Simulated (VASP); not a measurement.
# Si16C17 (a cell with a defect) in VASP: a series of runs

Si16C17 (a cell with a defect) is run at these levels: PBE; tasks: single point.

Everything below comes from runs of VASP 6.6.1. Logs are shortened: lines on timing, memory, paths and dates and some standing lists are left out, and cuts for length are marked.

## (1) The cell of the first run

The cell holds a defect, 33 atoms: a = 7.586 Å, b = 7.586 Å, c = 7.586 Å, α = 109.47°, β = 109.47°, γ = 109.47°.

## (2) Single point, PBE

INCAR

```
PREC     = Accurate       # precision mode
ENCUT    = 520            # plane-wave cutoff, eV
EDIFF    = 1E-6           # SCF threshold, eV
ISMEAR   = 0              # smearing method
SIGMA    = 0.02           # smearing width, eV
LREAL    = Auto         
LASPH    = True           # aspherical terms in the spheres
NELM     = 60             # most SCF steps
ALGO     = Normal         # electronic algorithm
ISIF     = 2              # what is computed and relaxed
LWAVE    = False          # write WAVECAR
LCHARG   = False          # write CHGCAR
GGA      = PE             # functional
NBANDS   = 88             # bands
```

KPOINTS

```
Automatic mesh
0
Gamma
  2 2 2
  0.5 0.5 0.5
```

POSCAR

```
Si16C17
1.0
    4.3797259441      4.3797259441      4.3797259441
   -4.3797259441      4.3797259441     -4.3797259441
   -4.3797259441     -4.3797259441      4.3797259441
Si C
16 17
Direct
    0.2461343504     -0.0018152962      0.0045072455
    0.2479177953      0.7471578226      0.2526108971
    0.4951073487      0.7438960888      0.0028936742
    0.2362098709      0.4774956302      0.4875984313
    0.5018441857      0.5005807505      0.2512708590
    0.7580010810      0.5164432727      0.0030536157
    0.2558026494      0.2508570203      0.7489252848
    0.5001481892      0.2551550061      0.5000641656
    0.7470533640      0.2504921573      0.2446707885
    0.0094357502      0.2537123359     -0.0049586436
    0.4205314496     -0.0852149209      0.6968103801
    0.7555572066      0.0078761777      0.5091071972
   -0.0024604279     -0.0011361441      0.2487881694
    0.7448528839      0.7582852312      0.7505905716
   -0.0139699380      0.7448049357      0.4946414519
    0.0007481062      0.5025333841      0.7494854797
    0.4989670650      0.2491102215      0.2476272520
    0.5021496843      0.0082820251      0.5015740775
    0.7468162487     -0.0001191855      0.2460840047
    0.4755202783      0.7089912793      0.7389339062
    0.7448999188      0.7523272100      0.4995306848
    0.0021480796      0.7561066702      0.2551550061
    0.5035884729      0.4982035469      0.0021644048
    0.7509321455      0.5061396599      0.7485607643
   -0.0049837593      0.4978723618      0.4952159171
    0.2573807161      0.5007338423      0.2534841253
    0.7851888552      0.2899397168      0.0183859678
    0.0134267534      0.2594856424      0.7484412362
    0.2460639122      0.2388757912      0.4942453084
   -0.0001134774      0.0020664535      0.0032119590
    0.2332265793     -0.0075981923      0.7487031248
    0.2490124985      0.7503186368      0.0045019940
    0.6876450806      0.0956082653     -0.1878514799
```

Potentials or basis: VASP PAW PBE potentials, release 64 (Si, C).

Command:

```console
cat potpaw_PBE.64/Si/POTCAR potpaw_PBE.64/C/POTCAR > POTCAR
mpirun -np 1 vasp_std > vasp.out
```

OUTCAR:

```text
PREC = Accurate
   ENCUT = 520
   EDIFF = 1E-6
   ISMEAR = 0
   LREAL = Auto
   LASPH = True
   NELM = 60
   ISIF = 2
   GGA = PE

 ion  position               nearest neighbor table
   1  0.246  0.998  0.005-  30 1.87  32 1.89  17 1.89  31 1.89  11 3.04  10 3.05  13 3.05   8 3.07
                            16 3.07   2 3.09   9 3.10  14 3.11   5 3.11   3 3.12
   2  0.248  0.747  0.253-  32 1.89  22 1.89  26 1.90  18 1.93  11 2.79   6 3.04  10 3.06   3 3.08
                             1 3.09   5 3.10  13 3.11  16 3.12  15 3.12   4 3.13  12 3.14   8 3.15
   3  0.495  0.744  0.003-  20 1.88  23 1.88  32 1.89  19 1.90  11 3.00   6 3.04   5 3.05   7 3.06
                            16 3.06   2 3.08  14 3.11  13 3.11   1 3.12  12 3.14   9 3.14
   4  0.236  0.477  0.488-  20 1.83  29 1.85  26 1.89  25 1.90  11 2.72  13 2.96   8 3.02   7 3.03
                             9 3.03  10 3.06  16 3.08   5 3.11   2 3.13
   5  0.502  0.501  0.251-  26 1.86  21 1.88  23 1.89  17 1.89  15 3.00   3 3.05  10 3.05   8 3.06
                             9 3.07  14 3.09   2 3.10   7 3.11   1 3.11   4 3.11   6 3.13  12 3.14
   6  0.758  0.516  0.003-  27 1.83  22 1.86  23 1.89  24 1.89  13 2.99   2 3.04   3 3.04  15 3.05
                            14 3.06  16 3.08   7 3.11   8 3.12   5 3.13   9 3.15
   7  0.256  0.251  0.749-  28 1.86  29 1.88  23 1.89  31 1.91   4 3.03  10 3.05   3 3.06   8 3.06
                            13 3.10  12 3.10   5 3.11   6 3.11  15 3.14  16 3.14
   8  0.500  0.255  0.500-  29 1.87  18 1.88  17 1.90  24 1.90   4 3.02   7 3.06   5 3.06   1 3.07
                            16 3.10   9 3.11  13 3.11  12 3.11   6 3.12  14 3.12   2 3.15
   9  0.747  0.250  0.245-  17 1.89  25 1.89  19 1.90  27 1.93   4 3.03  15 3.06   5 3.07   1 3.10
                            13 3.11   8 3.11  16 3.13   3 3.14  12 3.14   6 3.15
  10  0.009  0.254  0.995-  27 1.87  28 1.90  26 1.91  30 1.91  33 2.00  12 3.01   7 3.05   5 3.05
                             1 3.05   4 3.06   2 3.06  16 3.06  14 3.07
  11  0.421  0.915  0.697-  33 1.71  31 1.82  20 1.84  18 2.02  15 2.71   4 2.72   2 2.79   3 3.00
                            14 3.04   1 3.04
  12  0.756  0.008  0.509-  21 1.89  28 1.90  18 1.91  19 1.95  33 2.45  10 3.01  14 3.04  15 3.06
                            16 3.06   7 3.10  13 3.11   8 3.11   3 3.14   9 3.14   5 3.14   2 3.14
  13  0.998  0.999  0.249-  29 1.86  22 1.87  30 1.88  19 1.90   4 2.96   6 2.99   1 3.05  14 3.09
                            15 3.10   7 3.10   2 3.11   9 3.11  12 3.11   3 3.11   8 3.11
  14  0.745  0.758  0.751-  21 1.89  30 1.90  20 1.92  24 1.92  11 3.04  12 3.04   6 3.06  10 3.07
                            15 3.08  13 3.09   5 3.09   1 3.11   3 3.11   8 3.12
  15  0.986  0.745  0.495-  21 1.86  22 1.89  31 1.89  25 1.90  11 2.71   5 3.00   6 3.05  12 3.06
                             9 3.06  14 3.08  16 3.08  13 3.10   2 3.12   7 3.14
  16  0.001  0.503  0.749-  28 1.88  32 1.90  24 1.90  25 1.90   3 3.06  10 3.06  12 3.06   1 3.07
                             6 3.08  15 3.08   4 3.08   8 3.10   2 3.12   9 3.13   7 3.14
  17  0.499  0.249  0.248-   9 1.89   1 1.89   5 1.89   8 1.90
  18  0.502  0.008  0.502-   8 1.88  12 1.91   2 1.93  33 2.02  11 2.02
  19  0.747  1.000  0.246-  13 1.90   3 1.90   9 1.90  12 1.95
  20  0.476  0.709  0.739-   4 1.83  11 1.84   3 1.88  14 1.92
  21  0.745  0.752  0.500-  15 1.86   5 1.88  12 1.89  14 1.89
  22  0.002  0.756  0.255-   6 1.86  13 1.87  15 1.89   2 1.89
  23  0.504  0.498  0.002-   3 1.88   6 1.89   5 1.89   7 1.89
  24  0.751  0.506  0.749-   6 1.89   8 1.90  16 1.90  14 1.92
  25  0.995  0.498  0.495-   9 1.89  15 1.90  16 1.90   4 1.90
  26  0.257  0.501  0.253-   5 1.86   4 1.89   2 1.90  10 1.91
  27  0.785  0.290  0.018-  33 1.46   6 1.83  10 1.87   9 1.93
  28  0.013  0.259  0.748-   7 1.86  16 1.88  10 1.90  12 1.90
  29  0.246  0.239  0.494-   4 1.85  13 1.86   8 1.87   7 1.88
  30  1.000  0.002  0.003-   1 1.87  13 1.88  14 1.90  10 1.91
  31  0.233  0.992  0.749-  11 1.82  15 1.89   1 1.89   7 1.91
  32  0.249  0.750  0.005-   3 1.89   1 1.89   2 1.89  16 1.90
  33  0.688  0.096  0.812-  27 1.46  11 1.71  10 2.00  18 2.02  12 2.45

  LATTYP: Found a body centered cubic cell.
 ALAT       =     8.7594518882

  Lattice vectors:

 A1 = (   4.3797259441,   4.3797259441,   4.3797259441)
 A2 = (  -4.3797259441,   4.3797259441,  -4.3797259441)
 A3 = (  -4.3797259441,  -4.3797259441,   4.3797259441)

Analysis of symmetry for initial positions (statically):
=====================================================================
 Subroutine PRICEL returns:
 Original cell was already a primitive cell.

 Routine SETGRP: Setting up the symmetry group for a
 body centered cubic supercell.

 Subroutine GETGRP returns: Found  1 space group operations
 (whereof  1 operations were pure point group operations)
 out of a pool of 48 trial point group operations.

The static configuration has the point symmetry C_1 .

Analysis of symmetry for dynamics (positions and initial velocities):
=====================================================================
 Subroutine PRICEL returns:
 Original cell was already a primitive cell.

[... 112 lines left out ...]

  Length of vectors
     0.080725003  0.080725003  0.080725003

  Shift w.r.t. Gamma in fractional coordinates (k-lattice)
     0.500000000  0.500000000  0.500000000

 Subroutine IBZKPT returns following result:
 ===========================================

 Found      4 irreducible k-points:

 Following reciprocal coordinates:
            Coordinates               Weight
  0.250000  0.250000  0.250000      2.000000
 -0.250000  0.250000  0.250000      2.000000
  0.250000 -0.250000  0.250000      2.000000
  0.250000  0.250000 -0.250000      2.000000
   k-points           NKPTS =      4   k-points in BZ     NKDIM =      4   number of bands    NBANDS=     88
   number of dos      NEDOS =    301   number of ions     NIONS =     33
   total plane-waves  NPLWV = 175616
   dimension x,y,z NGX =    56 NGY =   56 NGZ =   56
   dimension x,y,z NGXF=   112 NGYF=  112 NGZF=  112
   ions per type =              16  17
   NGX,Y,Z   is equivalent  to a cutoff of  12.27, 12.27, 12.27 a.u.
   NGXF,Y,Z  is equivalent  to a cutoff of  24.54, 24.54, 24.54 a.u.
 SYSTEM =  unknown system
   PREC   = accura    normal or accurate (medium, high low for compatibility)
   ISTART =      0    job   : 0-new  1-cont  2-samecut
   ICHARG =      2    charge: 1-file 2-atom 10-const
   ISPIN  =      1    spin polarized calculation?
   LNONCOLLINEAR =      F non collinear calculations
   LSORBIT =      F    spin-orbit coupling
   LASPH  =      T    aspherical Exc in radial PAW
   ENCUT  =  520.0 eV  38.22 Ry    6.18 a.u.  14.10 14.10 14.10*2*pi/ulx,y,z
   NELM   =     60;   NELMIN=  2; NELMDL= -5     # of ELM steps
   EDIFF  = 0.1E-05   stopping-criterion for ELM
   LREAL  =      T    real-space projection
   EDIFFG = 0.1E-04   stopping-criterion for IOM
   NSW    =      0    number of steps for IOM
   IBRION =     -1    ionic relax: 0-MD 1-quasi-New 2-CG
   NFREE  =      0    steps in history (QN), initial steepest desc. (CG)
   ISIF   =      2    stress and relaxation
   ISYM   =      2    0-nonsym 1-usesym 2-fastsym
   POTIM  = 0.5000    time-step for ionic-motion
   TEBEG  =    0.0;   TEEND  =   0.0 temperature during run
   PSTRESS=    0.0 pullay stress
   NELECT =     132.0000    total number of electrons
   NUPDOWN=      -1.0000    fix difference up-down
   EMIN   =  10.00;   EMAX   =-10.00  energy-range for DOS
   EFERMI =   0.00;   METHOD = LEGACY
   ISMEAR =     0;   SIGMA  =   0.02  broadening in eV -4-tet -1-fermi 0-gaus
   EFERMI_NEDOS =   21; number of points for ismear=-14 and -15
   IALGO  =     38    algorithm
   IMIX   =      4    mixing-type and parameters
     AMIX     =   0.40;   BMIX     =  1.00
     AMIX_MAG =   1.60;   BMIX_MAG =  1.00
  volume/ion in A,a.u.               =      10.18        68.72
  Fermi-wavevector in a.u.,A,eV,Ry     =   1.198945  2.265677 19.557950  1.437469
  Thomas-Fermi vector in A             =   2.334821
   LORBIT       =      0    0 simple, 1 ext, 2 COOP (PROOUT), +10 PAW based schemes
   GGA     = PE    functional components
   LHFCALC =     F    Hartree Fock is set to
   AEXX    =    0.0000 exact exchange contribution
   IVDW    =     0    specifies the selected vdW correction
   LEPSILON=     F    determine dielectric tensor
   LRPA    =     F    only Hartree local field effects (RPA)
 non-spin polarized calculation
 Gauss-broadening in eV      SIGMA  =   0.02
  energy-cutoff  :      520.00
  volume of cell :      336.05
 maximum number of plane-waves:      9092
   NGX = 29   NGY = 29   NGZ = 29

 number of electron     132.0000001 magnetization

 Free energy of the ion-electron system (eV)
  ---------------------------------------------------
  ext. energy  EPLUGINS =         0.00000000
  ---------------------------------------------------
  free energy    TOTEN  =      -243.17374570 eV

  energy without entropy =     -243.17374570  energy(sigma->0) =     -243.17374570

 E-fermi :   9.0081     XC(G=0): -11.4050

 val. band max:        8.9101774386   @ k =   0.2500   0.2500  -0.2500
 cond. band min:      10.0751909340   @ k =  -0.2500   0.2500   0.2500
 fundamental gap:      1.1650134955
 Fermi energy:         9.0081100590

 k-point     1 :       0.2500    0.2500    0.2500
  band No.  band energies     occupation
      1      -7.2414      2.00000
      2      -6.2915      2.00000
      3      -6.1128      2.00000
      4      -6.0771      2.00000
      5      -4.7371      2.00000
      6      -3.8825      2.00000
[... 313 lines left out ...]
     77      13.3488      0.00000
     78      13.4718      0.00000
 [bands above 78 left out]

------------------------ aborting loop because EDIFF is reached ----------------------------------------

  FORCE on cell =-STRESS in cart. coord.  units (eV):
  Direction    XX          YY          ZZ          XY          YZ          ZX
  --------------------------------------------------------------------------------------
  -------------------------------------------------------------------------------------
  Total        7.7963615     19.5549410      8.3313870     -7.0226850      7.4363421      1.8214917
  in kB       37.1707865     93.2322777     39.7216326    -33.4821219     35.4543187      8.6843431
  external PRESSURE =      56.7082322 kB  Pullay stress =       0.0000000 kB

 VOLUME and BASIS-vectors are now :
 -----------------------------------------------------------------------------
  energy-cutoff  :      520.00
  volume of cell :      336.05
      direct lattice vectors                 reciprocal lattice vectors
     4.379725944  4.379725944  4.379725944     0.000000000  0.114162394  0.114162394
    -4.379725944  4.379725944 -4.379725944    -0.114162394  0.114162394  0.000000000
    -4.379725944 -4.379725944  4.379725944    -0.114162394  0.000000000  0.114162394

 POSITION                                       TOTAL-FORCE (eV/Angst)
 -----------------------------------------------------------------------------------
     -3.31351      5.43004     -3.27403         0.031032      0.021388     -0.001892
     -3.29290      3.25179     -1.08017         0.061510      0.028340     -0.078084
     -1.10230      5.41382     -1.07695         0.015093      0.037578     -0.048460
     -3.19231      0.99029      1.07878        -0.006847      0.030411     -0.000325
     -1.09496      3.28985      1.10603        -0.005370      0.013662      0.003550
      1.04458      5.56834      1.07133        -0.018763     -0.003162     -0.000657
[... 25 lines left out ...]
     -2.21530      4.35708     -2.17587         0.066468      0.020043     -0.062044
     -0.96403     -0.12655      6.14995        -0.197076     -0.154660      0.382454
 -----------------------------------------------------------------------------------
    total drift:                                0.052459      0.005728      0.030006

  FREE ENERGIE OF THE ION-ELECTRON SYSTEM (eV)
  ---------------------------------------------------
  free  energy   TOTEN  =      -243.1737456956 eV

  energy  without entropy=     -243.1737456956  energy(sigma->0) =     -243.17374570
```

Run time: 4.2 min. Hardware: 1 thread of Intel Xeon Platinum 8488C (Sapphire Rapids), shared host; peak memory 0.42 GiB.

Results:

```yaml
Free_energy: -243.1737 eV
Pressure: 5.7 GPa
Largest_force: 0.457 eV/Å
Band_gap_on_the_k_mesh: 1.17 eV
```

Forces in eV/Å, atoms in the order of the input:
```
Si   0.031  0.021 -0.002
Si   0.062  0.028 -0.078
Si   0.015  0.038 -0.048
Si  -0.007  0.030  0.000
Si  -0.005  0.014  0.004
Si  -0.019 -0.003 -0.001
Si  -0.002 -0.018 -0.021
Si   0.020 -0.061  0.003
Si  -0.070 -0.006  0.038
Si   0.008  0.033  0.048
Si   0.086  0.145 -0.172
Si  -0.027 -0.053 -0.028
Si  -0.011  0.003  0.002
Si   0.028 -0.019  0.028
Si  -0.010  0.017  0.002
Si   0.014 -0.006 -0.005
C   -0.004 -0.003 -0.002
C    0.164 -0.134 -0.189
C   -0.021 -0.006  0.002
C    0.005  0.071 -0.044
C   -0.002  0.005  0.018
C    0.015 -0.004 -0.017
C   -0.003  0.008 -0.027
C    0.027 -0.045  0.016
C   -0.017  0.015  0.021
C    0.013  0.023 -0.007
C   -0.163  0.048  0.160
C   -0.008 -0.027 -0.017
C   -0.014 -0.009 -0.020
C    0.021  0.005  0.024
C    0.005  0.025 -0.004
C    0.066  0.020 -0.062
C   -0.197 -0.155  0.382
```

Stress tensor (GPa, compression positive):
```
 3.72 -3.35  0.87
-3.35  9.32  3.55
 0.87  3.55  3.97
```

Levels at points of the mesh, in eV from the valence-band top:
| k point | band 64 | band 65 | band 66 | band 67 | band 68 | band 69 |
| --- | --- | --- | --- | --- | --- | --- |
| (0.25, 0.25, 0.25) | -1.42 | -0.95 | -0.25 | 1.23 | 1.92 | 2.66 |

(Continued in part 2 of 2.)
